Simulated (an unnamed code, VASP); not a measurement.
## Two plane-wave programs on CsPbBr3

```
Cs Pb Br
1.0
     6.23293    0.00000    0.00000
     0.00000    6.23293    0.00000
     0.00000    0.00000    6.23293
Cs Pb Br
1 1 3
Direct
  0.00000 0.00000 0.00000
  0.50000 0.50000 0.50000
  0.00000 0.50000 0.50000
  0.50000 0.00000 0.50000
  0.50000 0.50000 0.00000
```

Change from the starting cell: hydrostatic strain +4.9%.

Alike in both runs: task single point; functional r2SCAN; k mesh 4 × 4 × 4; no spin polarisation.

|  | VASP | unnamed code |
| --- | --- | --- |
| version | VASP 6.6.1 | unnamed code |
| potentials or method | VASP PAW PBE potentials, release 64 (Cs_sv, Pb_d, Br) | plane waves, PAW |
| plane-wave cutoff (eV) | 520 | 500 |
| occupations | gaussian, width 0.01 eV | fixed |
| valence electrons in the cell | 44 | 44 |

|  | VASP | unnamed code | unnamed code less VASP |
| --- | --- | --- | --- |
| gap on the k mesh at the Fermi level (eV) | 2.49 | 2.48 | -0.009 |
| pressure (GPa) | -2.2 | -2.1 | +0.01 |

VASP's potentials were made for PBE, not for r2SCAN.

Spin-orbit coupling is off throughout.

Run times:

|  | VASP | unnamed code |
| --- | --- | --- |
| wall time | not given | 4.6 s |
| run on | 1 core | 4 threads |
| processor | Intel Xeon 8259CL | Arm Neoverse V1 |
| launch command | `mpirun -np 1 vasp_std > vasp.out` | `dft run input.yaml --threads 4 --pin off --max-ram 4608MiB --backend cpu --events-out ev --progress --plain --runs-dir out` |

Each time is that of a single run on a host shared with other jobs, which can slow it. A run may also have computed things that aren't shown. The unnamed code was a development build.
